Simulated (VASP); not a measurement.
Wanted: the native input for a VASP 6.6.1 run.

```yaml
Task: single point
Functional: PBEsol
Potentials_or_basis: VASP PAW PBE potentials, release 64 (K_sv, H, F)
Cutoff: 520 eV
k_mesh: 2 × 2 × 2, shifted
Occupations: fermi-dirac, width 0.0689 eV
Spin: no spin polarisation
Dipole_correction: no
Further_INCAR_settings: LREAL = Auto; ALGO = Normal; EDIFF = 1e-06; NBANDS = 62
```

The structure of KHF2 lies in POSCAR:

```
KHF2
1.0
    5.7075507632      0.0000000000      0.0000000000
    0.0000000000      5.7075507632      0.0000000000
    0.0000000000      0.0000000000      6.8551006521
K H F
4 4 8
Direct
   -0.0017412022     -0.0018647228      0.2504895387
    0.4631603134      0.5038127770      0.7044332746
    0.0159695470     -0.0170241149      0.7606708150
    0.5178979781      0.5337413764      0.2422731750
    0.0202345988      0.4658612968      0.0053345679
    0.4744793542     -0.0247037663      0.5115275731
    0.5232677069      0.0260575869      0.0348951842
    0.0097069658      0.4995417681      0.4805585165
    0.1495135191      0.6609416467      0.0083545090
    0.6269701573      0.1300547346      0.5081654051
    0.3843056490      0.1441136547      0.0552919671
    0.8607273424      0.6299125753      0.5141606490
    0.3311427403      0.8657922119      0.4642462834
    0.8935491267      0.3268790901      0.0355783252
    0.1325137579      0.3442558957      0.4833234650
    0.6573323928      0.8602122353      0.0205525793
```

This cell differs from its parent crystal: dynamics (nvt langevin) at 800 K, volume x 1.02, from the last frame before.

These files were run (other wordings do the same):

INCAR

```
SYSTEM = KHF2
ALGO = Normal ; EDIFF = 1E-6
ENCUT = 520 ; GGA = PS
ISIF = 2 ; ISMEAR = -1
LASPH = .TRUE. ; LCHARG = .FALSE.
LREAL = Auto ; LWAVE = .FALSE.
NBANDS = 62 ; NELM = 60
PREC = Accurate ; SIGMA = 0.0689
```

KPOINTS

```
Automatic mesh
0
Gamma
  2 2 2
  0.5 0.5 0.5
```

Potentials or basis: VASP PAW PBE potentials, release 64 (K_sv, H, F).

Launch:

```console
$ cat potpaw_PBE.64/K_sv/POTCAR potpaw_PBE.64/H/POTCAR potpaw_PBE.64/F/POTCAR > POTCAR
$ mpirun -np 1 vasp_std > vasp.out
```

It gave:

- Pressure: -0.1 GPa
- Largest force: 1.603 eV/Å
- Band gap on the k mesh: 7.49 eV, indirect (least direct gap 7.50 eV)

Caveat: the k points lie up to 0.55 Å⁻¹ apart; the PAW data sets were made with another functional, which shifts forces and pressure a little.

Wall time 59 s on 1 thread of AMD EPYC 9R14 (Zen 4) (shared host), peak memory 0.27 GiB.
